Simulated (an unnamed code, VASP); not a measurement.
SiGe: VASP beside the unnamed code

File INCAR:

```
PREC = Accurate
ENCUT = 410
EDIFF = 1E-6
ISMEAR = 0
SIGMA = 0.1
LREAL = F
LASPH = T
NELM = 120
ALGO = Normal
ISIF = 2
LWAVE = F
LCHARG = F
LDIPOL = T
IDIPOL = 3
DIPOL = 0.5 0.5 0.374
GGA = PE
IVDW = 12
NBANDS = 26
GGA_COMPAT = F
NELMDL = -8
```

Contents of KPOINTS:

```
Automatic mesh
0
Gamma
  9 9 1
```

The input POSCAR:

```
SiGe
1.0
    3.9206517267      0.0000000000      0.0000000000
   -1.9603258633      3.3953839947      0.0000000000
    0.0000000000      0.0000000000     18.6760188438
Si Ge
2 2
Direct
    0.3333333333      0.6666666667      0.2724354406
    0.3333333333      1.6666666667      0.5073896596
    0.6666666667      0.3333333333      0.2409507100
    0.6666666667      1.3333333333      0.4759049290
```

Input for the unnamed code:

```yaml
crystal:
  lattice:
    - [3.9206517267, 0.0, 0.0]
    - [-1.9603258633, 3.3953839947, 0.0]
    - [0.0, 0.0, 18.6760188438]
  atoms:
    - { symbol: Si, position: [0.3333333333, 0.6666666667, 0.2724354406] }
    - { symbol: Ge, position: [0.6666666667, 0.3333333333, 0.24095071] }
    - { symbol: Si, position: [0.3333333333, 1.6666666667, 0.5073896596] }
    - { symbol: Ge, position: [0.6666666667, 1.3333333333, 0.475904929] }
basis:
  ecutwfc: 420
kpoints:
  mp_grid: { grid: [9, 9, 1] }
hamiltonian:
  xc: pbe
  pseudopotentials: { kind: paw, paw: { folder: soft_1 } }
  dispersion: d3bj
scf:
  occupations: { method: gaussian, width: 0.1 }
output:
  forces: true
  eigenvalues: true
efield:
  axis: 3
  dipole_correction: true
  ramp_width: 0.04
```

Alike in both runs: task single point; functional PBE; dispersion D3(BJ); k mesh 9 × 9 × 1; occupations gaussian, width 0.1 eV; no spin polarisation.

|  | VASP | unnamed code |
| --- | --- | --- |
| version | VASP 6.6.1 | unnamed code |
| potentials or method | VASP PAW PBE potentials, release 64 (Si, Ge_d), cutoff 410 eV | scalar-relativistic, plane waves, PAW |
| valence electrons in the cell | 36 | 36 |

```tsv
	VASP	unnamed code	unnamed code less VASP
gap on the k mesh at the Fermi level (eV)	0.54	0.54	0.000
least direct gap on the mesh (eV)	0.61	0.61	0.000
rms of the force components (eV/Å)	0.033	0.037	+0.0037
```

Run times:

- unnamed code: 7.6 s of wall time on 1 thread of an Arm Neoverse V2, started by `dft run input.yaml --threads 1 --pin off --max-ram 3072MiB --backend cpu --events-out ev --progress --plain --runs-dir out`.

Each time is that of a single run on a shared host, so it is rough. A run may also have computed things that aren't shown. The unnamed code was a development build. These times show the scale of the cost.
